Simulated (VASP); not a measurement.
# In2GaSbAs2 (P3m1) in VASP: single point with PBEsol

Aim: the single point of In2GaSbAs2 with PBEsol.

All numbers are computed with VASP 6.6.1; they aren't measurements. Logs are shortened: lines on timing, memory, paths and dates and some standing lists are left out, and cuts for length are marked.

### 1 The cell of the first run

Symmetry: P3m1, No. 156, trigonal system. The conventional cell has a = 4.304 Å, b = 4.304 Å, c = 10.570 Å, α = 90.00°, β = 90.00°, γ = 120.00°. In (site symmetry 3m) has 1 As at 2.64 Å and 3 Sb at 2.64 Å within 3.5 Å. Within 3.5 Å of In (site symmetry 3m) lie 4 As at 2.64 Å. As (site symmetry 3m) has 4 In at 2.64 Å within 3.5 Å. Within 3.5 Å of As (site symmetry 3m) lie 1 In at 2.64 Å and 3 Ga at 2.64 Å. Within 3.5 Å of Ga (site symmetry 3m) lie 3 As at 2.64 Å and 1 Sb at 2.66 Å. Within 3.5 Å of Sb (site symmetry 3m) lie 3 In at 2.64 Å and 1 Ga at 2.66 Å.

### 2 Single point, PBEsol

The input, INCAR:

```
SYSTEM = In2GaSbAs2
ALGO = Normal ; EDIFF = 1E-6
ENCUT = 400 ; GGA = PS
GGA_COMPAT = .False. ; ISIF = 2
ISMEAR = -1 ; LASPH = .True.
LCHARG = .False. ; LREAL = .False.
LWAVE = .False. ; NBANDS = 36
NELM = 120 ; PREC = Accurate
SIGMA = 0.05
```

The input, KPOINTS:

```
k-points
0
Gamma
  6 6 3
  0 0 0
```

The input, POSCAR:

```
In2GaSbAs2
1.0
    3.0436690000     -3.0436690000      0.0000000000
    0.0000000000      3.0436690000     -3.0436690000
    6.1025370000      6.1025370000      6.1025370000
In As Ga Sb
2 2 1 1
Direct
    0.0000000000      0.0000000000      0.0000000000
    0.3333330000      0.6666670000      0.3325030000
    0.0000000000      0.0000000000      0.2493770000
    0.3333330000      0.6666670000      0.5818800000
    0.6666670000      0.3333330000      0.6650060000
    0.6666670000      0.3333330000      0.9162520000
```

Potentials or basis: VASP PAW PBE potentials, release 64 (In_d, As, Ga_d, Sb).

The run is started by

```console
$ cat potpaw_PBE.64/In_d/POTCAR potpaw_PBE.64/As/POTCAR potpaw_PBE.64/Ga_d/POTCAR potpaw_PBE.64/Sb/POTCAR > POTCAR
$ mpirun -np 1 vasp_std > vasp.out
```

OUTCAR:

```text
SYSTEM = In2GaSbAs2
   EDIFF = 1E-6
   ENCUT = 400
   GGA = PS
   ISIF = 2
   ISMEAR = -1
   LASPH = .True.
   LREAL = .False.
   NELM = 120
   PREC = Accurate

 ion  position               nearest neighbor table
   1  0.000  0.000  0.000-   3 2.64   6 2.64   6 2.64   6 2.64
   2  0.333  0.667  0.333-   4 2.64   3 2.64   3 2.64   3 2.64
   3  0.000  0.000  0.249-   1 2.64   2 2.64   2 2.64   2 2.64
   4  0.333  0.667  0.582-   2 2.64   5 2.64   5 2.64   5 2.64
   5  0.667  0.333  0.665-   4 2.64   4 2.64   4 2.64   6 2.66
   6  0.667  0.333  0.916-   1 2.64   1 2.64   1 2.64   5 2.66

  LATTYP: Found a hexagonal cell.
 ALAT       =     4.3043979792
 C/A-ratio  =     2.4556056829

  Lattice vectors:

 A1 = (   3.0436690000,  -3.0436690000,   0.0000000000)
 A2 = (   0.0000000000,   3.0436690000,  -3.0436690000)
 A3 = (   6.1025370000,   6.1025370000,   6.1025370000)

Analysis of symmetry for initial positions (statically):
=====================================================================
 Subroutine PRICEL returns:
 Original cell was already a primitive cell.

 Routine SETGRP: Setting up the symmetry group for a
 hexagonal supercell.

 Subroutine GETGRP returns: Found  6 space group operations
 (whereof  6 operations were pure point group operations)
 out of a pool of 24 trial point group operations.

The static configuration has the point symmetry C_3v.

Analysis of symmetry for dynamics (positions and initial velocities):
=====================================================================
 Subroutine PRICEL returns:
 Original cell was already a primitive cell.

 Routine SETGRP: Setting up the symmetry group for a
 hexagonal supercell.

 Subroutine GETGRP returns: Found  6 space group operations
 (whereof  6 operations were pure point group operations)
 out of a pool of 24 trial point group operations.

The dynamic configuration has the point symmetry C_3v.

 Subroutine INISYM returns: Found  6 space group operations
 (whereof  6 operations are pure point group operations),
 and found     1 'primitive' translations

----------------------------------------------------------------------------------------

                                     Primitive cell

  volume of cell :     169.6003

  direct lattice vectors                    reciprocal lattice vectors
     3.043669000 -3.043669000  0.000000000     0.219033892 -0.109516946 -0.109516946
     0.000000000  3.043669000 -3.043669000     0.109516946  0.109516946 -0.219033892
     6.102537000  6.102537000  6.102537000     0.054622091  0.054622091  0.054622091

  length of vectors
     4.304397979  4.304397979 10.569904139     0.268260636  0.268260636  0.094608237

  position of ions in fractional coordinates (direct lattice)
     0.000000000  0.000000000  0.000000000
     0.333333000  0.666667000  0.332503000
     0.000000000  0.000000000  0.249377000
     0.333333000  0.666667000  0.581880000
     0.666667000  0.333333000  0.665006000
     0.666667000  0.333333000  0.916252000

  ion indices of the primitive-cell ions
   primitive index   ion index
                 1           1
                 2           2
                 3           3
                 4           4
                 5           5
                 6           6

----------------------------------------------------------------------------------------

 KPOINTS: k-points

Automatic generation of k-mesh.
 Grid dimensions read from file:
 generate k-points for:    6    6    3

 Generating k-lattice:

  Cartesian coordinates                     Fractional coordinates (reciprocal lattice)
     0.036505649 -0.018252824 -0.018252824     0.166666667  0.000000000  0.000000000
     0.018252824  0.018252824 -0.036505649     0.000000000  0.166666667  0.000000000
     0.018207364  0.018207364  0.018207364     0.000000000  0.000000000  0.333333333

  Length of vectors
     0.044710106  0.044710106  0.031536079

  Shift w.r.t. Gamma in fractional coordinates (k-lattice)
     0.000000000  0.000000000  0.000000000

 Subroutine IBZKPT returns following result:
 ===========================================

 Found     17 irreducible k-points:

 Following reciprocal coordinates:
            Coordinates               Weight
  0.000000  0.000000  0.000000      1.000000
  0.166667  0.000000  0.000000      6.000000
  0.333333  0.000000  0.000000      6.000000
  0.500000  0.000000  0.000000      3.000000
  0.166667  0.166667  0.000000      6.000000
  0.333333  0.166667  0.000000     12.000000
[... 9 lines left out ...]
 -0.166667  0.500000  0.333333     12.000000
  0.333333  0.333333  0.333333      4.000000
   k-points           NKPTS =     17   k-points in BZ     NKDIM =     17   number of bands    NBANDS=     36
   number of dos      NEDOS =    301   number of ions     NIONS =      6
   total plane-waves  NPLWV =  54880
   dimension x,y,z NGX =    28 NGY =   28 NGZ =   70
   dimension x,y,z NGXF=    56 NGYF=   56 NGZF=  140
   ions per type =               2   2   1   1
   NGX,Y,Z   is equivalent  to a cutoff of  10.81, 10.81, 11.01 a.u.
   NGXF,Y,Z  is equivalent  to a cutoff of  21.63, 21.63, 22.02 a.u.
 SYSTEM =  In2GaSbAs2
   PREC   = accura    normal or accurate (medium, high low for compatibility)
   ISTART =      0    job   : 0-new  1-cont  2-samecut
   ICHARG =      2    charge: 1-file 2-atom 10-const
   ISPIN  =      1    spin polarized calculation?
   LNONCOLLINEAR =      F non collinear calculations
   LSORBIT =      F    spin-orbit coupling
   LASPH  =      T    aspherical Exc in radial PAW
   ENCUT  =  400.0 eV  29.40 Ry    5.42 a.u.   7.02  7.02 17.24*2*pi/ulx,y,z
   NELM   =    120;   NELMIN=  2; NELMDL= -5     # of ELM steps
   EDIFF  = 0.1E-05   stopping-criterion for ELM
   LREAL  =      F    real-space projection
   EDIFFG = 0.1E-04   stopping-criterion for IOM
   NSW    =      0    number of steps for IOM
   IBRION =     -1    ionic relax: 0-MD 1-quasi-New 2-CG
   NFREE  =      0    steps in history (QN), initial steepest desc. (CG)
   ISIF   =      2    stress and relaxation
   ISYM   =      2    0-nonsym 1-usesym 2-fastsym
   POTIM  = 0.5000    time-step for ionic-motion
   TEBEG  =    0.0;   TEEND  =   0.0 temperature during run
   PSTRESS=    0.0 pullay stress
   NELECT =      54.0000    total number of electrons
   NUPDOWN=      -1.0000    fix difference up-down
   EMIN   =  10.00;   EMAX   =-10.00  energy-range for DOS
   EFERMI =   0.00;   METHOD = LEGACY
   ISMEAR =    -1;   SIGMA  =   0.05  broadening in eV -4-tet -1-fermi 0-gaus
   EFERMI_NEDOS =   21; number of points for ismear=-14 and -15
   IALGO  =     38    algorithm
   IMIX   =      4    mixing-type and parameters
     AMIX     =   0.40;   BMIX     =  1.00
     AMIX_MAG =   1.60;   BMIX_MAG =  1.00
  volume/ion in A,a.u.               =      28.27       190.75
  Fermi-wavevector in a.u.,A,eV,Ry     =   1.117885  2.112497 17.002759  1.249668
  Thomas-Fermi vector in A             =   2.254512
   LORBIT       =      0    0 simple, 1 ext, 2 COOP (PROOUT), +10 PAW based schemes
   GGA     = PS    functional components
   LHFCALC =     F    Hartree Fock is set to
   AEXX    =    0.0000 exact exchange contribution
   IVDW    =     0    specifies the selected vdW correction
   LEPSILON=     F    determine dielectric tensor
   LRPA    =     F    only Hartree local field effects (RPA)
 non-spin polarized calculation
  energy-cutoff  :      400.00
  volume of cell :      169.60
 maximum number of plane-waves:      3098
   NGX = 13   NGY = 13   NGZ = 35

 number of electron      53.9999997 magnetization

 Free energy of the ion-electron system (eV)
  ---------------------------------------------------
  ext. energy  EPLUGINS =         0.00000000
  ---------------------------------------------------
  free energy    TOTEN  =       -24.58149334 eV

  energy without entropy =      -24.57930301  energy(sigma->0) =      -24.58039818

 E-fermi :   4.5031     XC(G=0):  -9.2269

 val. band max:        4.4796627892   @ k =   0.0000   0.0000   0.0000
 cond. band min:       4.7773654647   @ k =   0.0000   0.0000   0.3333
 fundamental gap:      0.2977026755
 Fermi energy:         4.5030659331

 k-point     1 :       0.0000    0.0000    0.0000
  band No.  band energies     occupation
      1     -10.3846      2.00000
      2     -10.3456      2.00000
      3     -10.3456      2.00000
      4     -10.3168      2.00000
      5     -10.3168      2.00000
      6     -10.2733      2.00000
[... 28 lines left out ...]
     35       8.6354      0.00000
     36       8.8508      0.00000

 k-point     2 :       0.1667    0.0000    0.0000
  band No.  band energies     occupation
      1     -10.3867      2.00000
      2     -10.3537      2.00000
      3     -10.3433      2.00000
      4     -10.3181      2.00000
      5     -10.3156      2.00000
      6     -10.2932      2.00000
[... 28 lines left out ...]
     35       8.8500      0.00000
     36       9.1271      0.00000

 k-point     3 :       0.3333    0.0000    0.0000
  band No.  band energies     occupation
      1     -10.3964      2.00000
      2     -10.3708      2.00000
      3     -10.3396      2.00000
      4     -10.3220      2.00000
      5     -10.3144      2.00000
      6     -10.3121      2.00000
[... 28 lines left out ...]
     35       9.6026      0.00000
     36       9.8637      0.00000

 k-point     4 :       0.5000    0.0000    0.0000
  band No.  band energies     occupation
      1     -10.4049      2.00000
      2     -10.3789      2.00000
      3     -10.3383      2.00000
      4     -10.3260      2.00000
      5     -10.3178      2.00000
      6     -10.3098      2.00000
[... 28 lines left out ...]
     35       9.9068      0.00000
     36      10.3752      0.00000

 k-point     5 :       0.1667    0.1667    0.0000
  band No.  band energies     occupation
      1     -10.3921      2.00000
      2     -10.3665      2.00000
      3     -10.3407      2.00000
      4     -10.3191      2.00000
      5     -10.3146      2.00000
      6     -10.3082      2.00000
[... 382 lines left out ...]
 k-point    15 :       0.3333    0.1667    0.3333
  band No.  band energies     occupation
      1     -10.4006      2.00000
      2     -10.3788      2.00000
      3     -10.3393      2.00000
      4     -10.3211      2.00000
      5     -10.3166      2.00000
      6     -10.3114      2.00000
[... 28 lines left out ...]
     35       9.6152      0.00000
     36      10.4176      0.00000

 k-point    16 :      -0.1667    0.5000    0.3333
  band No.  band energies     occupation
      1     -10.4004      2.00000
      2     -10.3790      2.00000
      3     -10.3393      2.00000
      4     -10.3212      2.00000
      5     -10.3165      2.00000
      6     -10.3114      2.00000
[... 28 lines left out ...]
     35       9.3695      0.00000
     36      10.3343      0.00000

 k-point    17 :       0.3333    0.3333    0.3333
  band No.  band energies     occupation
      1     -10.4009      2.00000
      2     -10.3822      2.00000
      3     -10.3398      2.00000
      4     -10.3175      2.00000
      5     -10.3152      2.00000
      6     -10.3134      2.00000
[... 28 lines left out ...]
     35       9.7452      0.00000
     36      10.2307      0.00000

------------------------ aborting loop because EDIFF is reached ----------------------------------------

  FORCE on cell =-STRESS in cart. coord.  units (eV):
  Direction    XX          YY          ZZ          XY          YZ          ZX
  --------------------------------------------------------------------------------------
  -------------------------------------------------------------------------------------
  Total        1.3304386      1.3304386      1.3304386     -0.5724699     -0.5724699     -0.5724699
  in kB       12.5683685     12.5683685     12.5683685     -5.4080002     -5.4080002     -5.4080002
  external PRESSURE =      12.5683685 kB  Pullay stress =       0.0000000 kB

 VOLUME and BASIS-vectors are now :
 -----------------------------------------------------------------------------
  energy-cutoff  :      400.00
  volume of cell :      169.60
      direct lattice vectors                 reciprocal lattice vectors
     3.043669000 -3.043669000  0.000000000     0.219033892 -0.109516946 -0.109516946
     0.000000000  3.043669000 -3.043669000     0.109516946  0.109516946 -0.219033892
     6.102537000  6.102537000  6.102537000     0.054622091  0.054622091  0.054622091

 POSITION                                       TOTAL-FORCE (eV/Angst)
 -----------------------------------------------------------------------------------
      0.00000      0.00000      0.00000         0.618629      0.618629      0.618629
      3.04367      3.04367     -0.00000         0.017581      0.017581      0.017581
      1.52183      1.52183      1.52183         0.013705      0.013705      0.013705
      4.56550      4.56550      1.52183         0.438170      0.438170      0.438170
      6.08734      3.04367      3.04367        -0.401196     -0.401196     -0.401196
      7.62058      4.57690      4.57691        -0.686890     -0.686890     -0.686890
 -----------------------------------------------------------------------------------
    total drift:                                0.000369      0.000040      0.000371

  FREE ENERGIE OF THE ION-ELECTRON SYSTEM (eV)
  ---------------------------------------------------
  free  energy   TOTEN  =       -24.5814933400 eV

  energy  without entropy=      -24.5793030108  energy(sigma->0) =      -24.58039818
```

Run time: 94 s. Hardware: 1 thread of Intel Xeon (Emerald Rapids), shared host; peak memory 0.26 GiB.

What came out:

| Property | Result |
| --- | --- |
| Free energy | -24.5815 eV |
| Pressure | 1.3 GPa |
| Largest force | 1.190 eV/Å |
| Band gap on the k mesh | zero (filled and empty bands touch) |

Forces on the atoms (eV/Å):
```
In   0.619  0.619  0.619
In   0.018  0.018  0.018
As   0.014  0.014  0.014
As   0.438  0.438  0.438
Ga  -0.401 -0.401 -0.401
Sb  -0.687 -0.687 -0.687
```

Caveat: semilocal functionals underestimate gaps, and a narrow one can read as zero; the PAW data sets were made with another functional, which shifts forces and pressure a little; spin-orbit coupling is left out, which moves the levels of the heavy elements.

The gap in the log of VASP goes by the Fermi energy; the results here count the filled bands.